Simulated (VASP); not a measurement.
# GaSb in VASP: notebook

GaSb is run at these levels: PBE; tasks: single point.

Everything below comes from runs of VASP 6.6.1. Logs are shortened: lines on timing, memory, paths and dates and some standing lists are left out, and cuts for length are marked.

### Step 1. The cell of the first run

Symmetry: F-43m, No. 216, cubic system. Conventional cell: a = 5.812 Å, b = 5.812 Å, c = 5.812 Å, α = 90.00°, β = 90.00°, γ = 90.00°. Ga (site symmetry -43m) has 4 Sb at 2.52 Å within 3.3 Å. Sb (site symmetry -43m) has 4 Ga at 2.52 Å within 3.3 Å.

### Step 2. Single point, PBE (strain -0.050 along x and y, -0.050 along z)

INCAR

```
  ALGO = Normal
  EDIFF = 1E-6
  ENCUT = 520
  GGA = PE
  ISIF = 2
  ISMEAR = 0
  LASPH = T
  LCHARG = F
  LREAL = F
  LWAVE = F
  NBANDS = 16
  NELM = 60
  PREC = Accurate
  SIGMA = 0.15
```

KPOINTS

```
k-points
0
Gamma
  14 14 14
```

POSCAR

```
GaSb
1.0
    0.0000000000      2.9060500000      2.9060500000
    2.9060500000      0.0000000000      2.9060500000
    2.9060500000      2.9060500000      0.0000000000
Ga Sb
1 1
Direct
    0.0000000000      0.0000000000      0.0000000000
    0.7500000000      0.7500000000      0.7500000000
```

Potentials or basis: VASP PAW PBE potentials, release 64 (Ga_d, Sb).

Launch:

```
$ cat potpaw_PBE.64/Ga_d/POTCAR potpaw_PBE.64/Sb/POTCAR > POTCAR
$ mpirun -np 1 vasp_std > vasp.out
```

OUTCAR:

```text
EDIFF = 1E-6
   ENCUT = 520
   GGA = PE
   ISIF = 2
   ISMEAR = 0
   LASPH = T
   LREAL = F
   NELM = 60
   PREC = Accurate

 ion  position               nearest neighbor table
   1  0.000  0.000  0.000-   2 2.52   2 2.52   2 2.52   2 2.52
   2  0.750  0.750  0.750-   1 2.52   1 2.52   1 2.52   1 2.52

  LATTYP: Found a face centered cubic cell.
 ALAT       =     5.8121000000

  Lattice vectors:

 A1 = (   0.0000000000,   2.9060500000,   2.9060500000)
 A2 = (   2.9060500000,   0.0000000000,   2.9060500000)
 A3 = (   2.9060500000,   2.9060500000,   0.0000000000)

Analysis of symmetry for initial positions (statically):
=====================================================================
 Subroutine PRICEL returns:
 Original cell was already a primitive cell.

 Routine SETGRP: Setting up the symmetry group for a
 face centered cubic supercell.

 Subroutine GETGRP returns: Found 24 space group operations
 (whereof 24 operations were pure point group operations)
 out of a pool of 48 trial point group operations.

The static configuration has the point symmetry T_d .

Analysis of symmetry for dynamics (positions and initial velocities):
=====================================================================
 Subroutine PRICEL returns:
 Original cell was already a primitive cell.

 Routine SETGRP: Setting up the symmetry group for a
 face centered cubic supercell.

 Subroutine GETGRP returns: Found 24 space group operations
 (whereof 24 operations were pure point group operations)
 out of a pool of 48 trial point group operations.

The dynamic configuration has the point symmetry T_d .

 Subroutine INISYM returns: Found 24 space group operations
 (whereof 24 operations are pure point group operations),
 and found     1 'primitive' translations

----------------------------------------------------------------------------------------

                                     Primitive cell

  volume of cell :      49.0839

  direct lattice vectors                    reciprocal lattice vectors
     0.000000000  2.906050000  2.906050000    -0.172054851  0.172054851  0.172054851
     2.906050000  0.000000000  2.906050000     0.172054851 -0.172054851  0.172054851
     2.906050000  2.906050000  0.000000000     0.172054851  0.172054851 -0.172054851

  length of vectors
     4.109775323  4.109775323  4.109775323     0.298007744  0.298007744  0.298007744

  position of ions in fractional coordinates (direct lattice)
     0.000000000  0.000000000  0.000000000
[... 77 lines left out ...]
   NELM   =     60;   NELMIN=  2; NELMDL= -5     # of ELM steps
   EDIFF  = 0.1E-05   stopping-criterion for ELM
   LREAL  =      F    real-space projection
   EDIFFG = 0.1E-04   stopping-criterion for IOM
   NSW    =      0    number of steps for IOM
   IBRION =     -1    ionic relax: 0-MD 1-quasi-New 2-CG
   NFREE  =      0    steps in history (QN), initial steepest desc. (CG)
   ISIF   =      2    stress and relaxation
   ISYM   =      2    0-nonsym 1-usesym 2-fastsym
   POTIM  = 0.5000    time-step for ionic-motion
   TEBEG  =    0.0;   TEEND  =   0.0 temperature during run
   PSTRESS=    0.0 pullay stress
   NELECT =      18.0000    total number of electrons
   NUPDOWN=      -1.0000    fix difference up-down
   EMIN   =  10.00;   EMAX   =-10.00  energy-range for DOS
   EFERMI =   0.00;   METHOD = LEGACY
   ISMEAR =     0;   SIGMA  =   0.15  broadening in eV -4-tet -1-fermi 0-gaus
   EFERMI_NEDOS =   21; number of points for ismear=-14 and -15
   IALGO  =     38    algorithm
   IMIX   =      4    mixing-type and parameters
     AMIX     =   0.40;   BMIX     =  1.00
     AMIX_MAG =   1.60;   BMIX_MAG =  1.00
  volume/ion in A,a.u.               =      24.54       165.62
  Fermi-wavevector in a.u.,A,eV,Ry     =   1.171798  2.214376 18.682289  1.373109
  Thomas-Fermi vector in A             =   2.308236
   LORBIT       =      0    0 simple, 1 ext, 2 COOP (PROOUT), +10 PAW based schemes
   GGA     = PE    functional components
   LHFCALC =     F    Hartree Fock is set to
   AEXX    =    0.0000 exact exchange contribution
   IVDW    =     0    specifies the selected vdW correction
   LEPSILON=     F    determine dielectric tensor
   LRPA    =     F    only Hartree local field effects (RPA)
 non-spin polarized calculation
 Gauss-broadening in eV      SIGMA  =   0.15
  energy-cutoff  :      520.00
  volume of cell :       49.08
 maximum number of plane-waves:      1363
   NGX = 15   NGY = 15   NGZ = 15

 number of electron      17.9999989 magnetization

 Free energy of the ion-electron system (eV)
  ---------------------------------------------------
  ext. energy  EPLUGINS =         0.00000000
  ---------------------------------------------------
  free energy    TOTEN  =        -6.96083974 eV

  energy without entropy =       -6.96083432  energy(sigma->0) =       -6.96083703

 E-fermi :   6.8814     XC(G=0):  -9.7805

 val. band max:        6.5901264217   @ k =   0.0000   0.0000   0.0000
 cond. band min:       7.1984471992   @ k =   0.4286   0.4286   0.0000
 fundamental gap:      0.6083207775
 Fermi energy:         6.8813887668

 k-point     1 :       0.0000    0.0000    0.0000
  band No.  band energies     occupation
      1      -8.8344      2.00000
      2      -8.8344      2.00000
      3      -8.8344      2.00000
      4      -8.7557      2.00000
      5      -8.7557      2.00000
      6      -6.0736      2.00000
[... 433 lines left out ...]
      3      -8.8182      2.00000
      4      -8.7620      2.00000
      5      -8.7541      2.00000
      6      -5.1751      2.00000
[... 8 lines left out ...]
     15      15.2368      0.00000
     16      15.6189      0.00000

 [... further k-points ...]

------------------------ aborting loop because EDIFF is reached ----------------------------------------

  FORCE on cell =-STRESS in cart. coord.  units (eV):
  Direction    XX          YY          ZZ          XY          YZ          ZX
  --------------------------------------------------------------------------------------
  -------------------------------------------------------------------------------------
  Total        4.4686861      4.4686861      4.4686861      0.0000000     -0.0000000      0.0000000
  in kB      145.8650310    145.8650310    145.8650310      0.0000000     -0.0000000      0.0000000
  external PRESSURE =     145.8650310 kB  Pullay stress =       0.0000000 kB

 VOLUME and BASIS-vectors are now :
 -----------------------------------------------------------------------------
  energy-cutoff  :      520.00
  volume of cell :       49.08
      direct lattice vectors                 reciprocal lattice vectors
     0.000000000  2.906050000  2.906050000    -0.172054851  0.172054851  0.172054851
     2.906050000  0.000000000  2.906050000     0.172054851 -0.172054851  0.172054851
     2.906050000  2.906050000  0.000000000     0.172054851  0.172054851 -0.172054851

 POSITION                                       TOTAL-FORCE (eV/Angst)
 -----------------------------------------------------------------------------------
      0.00000      0.00000      0.00000         0.000000      0.000000      0.000000
      4.35907      4.35907      4.35907        -0.000000     -0.000000     -0.000000
 -----------------------------------------------------------------------------------
    total drift:                               -0.000001     -0.000001     -0.000001

  FREE ENERGIE OF THE ION-ELECTRON SYSTEM (eV)
  ---------------------------------------------------
  free  energy   TOTEN  =        -6.9608397364 eV

  energy  without entropy=       -6.9608343211  energy(sigma->0) =       -6.96083703
```

OSZICAR:

```text
N       E                     dE             d eps       ncg     rms          rms(c)
DAV:   1     0.844684113006E+02    0.84468E+02   -0.86381E+03  3376   0.148E+03
DAV:   2    -0.650955213801E+00   -0.85119E+02   -0.81609E+02  3936   0.308E+02
DAV:   3    -0.693116223648E+01   -0.62802E+01   -0.62675E+01  3920   0.650E+01
DAV:   4    -0.703972932820E+01   -0.10857E+00   -0.10855E+00  4352   0.954E+00
DAV:   5    -0.704207803386E+01   -0.23487E-02   -0.23487E-02  4016   0.124E+00    0.386E+00
DAV:   6    -0.698131711901E+01    0.60761E-01   -0.64820E-02  5120   0.430E+00    0.237E+00
DAV:   7    -0.695942687969E+01    0.21890E-01   -0.54111E-02  3880   0.192E+00    0.375E-01
DAV:   8    -0.696039227239E+01   -0.96539E-03   -0.47595E-03  4272   0.835E-01    0.136E-01
DAV:   9    -0.696083593396E+01   -0.44366E-03   -0.78666E-04  3912   0.201E-01    0.508E-02
DAV:  10    -0.696081931647E+01    0.16617E-04   -0.27606E-05  4280   0.370E-02    0.169E-02
DAV:  11    -0.696083971925E+01   -0.20403E-04   -0.31548E-05  3960   0.342E-02    0.627E-03
DAV:  12    -0.696083973644E+01   -0.17192E-07   -0.72067E-07  3624   0.695E-03
   1 F= -.69608397E+01 E0= -.69608370E+01  d E =-.541537E-05
```

Wall time 34 s (1 thread of Intel Xeon 6975P-C (Granite Rapids), shared host); peak memory 0.22 GiB.

Results:

```
Free energy            : -6.9608 eV
Pressure               : 14.6 GPa
Band gap on the k mesh : 0.61 eV (least direct gap 1.20 eV)
```

Caveat: the cell differs from its parent crystal (strain -0.050 along x and y, -0.050 along z); the cell stands under pressure; semilocal functionals underestimate gaps, and a narrow one can read as zero; spin-orbit coupling is left out, which moves the levels of the heavy elements.

### Step 3. Single point, PBE (strain -0.025 along x and y, -0.050 along z)

INCAR

```
PREC = Accurate
ENCUT = 520
EDIFF = 1E-6
ISMEAR = 0
SIGMA = 0.15
LREAL = F
LASPH = T
NELM = 60
ALGO = Normal
ISIF = 2
LWAVE = F
LCHARG = F
GGA = PE
NBANDS = 16
```

KPOINTS

```
regular mesh
0
Gamma
  14 14 14
```

POSCAR

```
GaSb
1.0
    0.0000000000      2.9825250000      2.9060500000
    2.9825250000      0.0000000000      2.9060500000
    2.9825250000      2.9825250000      0.0000000000
Ga Sb
1 1
Direct
    0.0000000000      0.0000000000      0.0000000000
    0.7500000000      0.7500000000      0.7500000000
```

Potentials or basis: VASP PAW PBE potentials, release 64 (Ga_d, Sb).

Launch:

```
$ cat potpaw_PBE.64/Ga_d/POTCAR potpaw_PBE.64/Sb/POTCAR > POTCAR
$ mpirun -np 1 vasp_std > vasp.out
```

Run time: 86 s. Hardware: 1 thread of Intel Xeon 6975P-C (Granite Rapids), shared host; peak memory 0.33 GiB.

Results (log left out):

```
Free energy            : -7.1537 eV
Pressure               : 9.6 GPa
Band gap on the k mesh : 0.45 eV (least direct gap 0.68 eV)
```

Stress tensor (GPa, compression positive):
```
 9.22  0.00  0.00
 0.00  9.22  0.00
 0.00  0.00 10.26
```

Levels at points of the mesh, in eV from the valence-band top:
```
           k point  band 6  band 7  band 8  band 9  band 10  band 11  band 12  band 13
(0.00, 0.00, 0.00)  -12.34   -0.16   -0.16    0.00     0.68     2.58     2.66     2.66
(0.50, 0.00, 0.00)  -10.44   -7.02   -1.54   -1.33     0.51     3.54     3.72     6.27
(0.50, 0.50, 0.00)   -9.38   -7.33   -3.17   -3.17     0.52     0.82     9.26     9.26
(0.50, 0.00, 0.50)   -9.49   -7.46   -3.01   -2.99     0.73     1.00     9.20     9.21
```

Caveat: the cell differs from its parent crystal (strain -0.025 along x and y, -0.050 along z); the cell stands under pressure; semilocal functionals underestimate gaps, and a narrow one can read as zero; spin-orbit coupling is left out, which moves the levels of the heavy elements. A k mesh can miss the band edges.
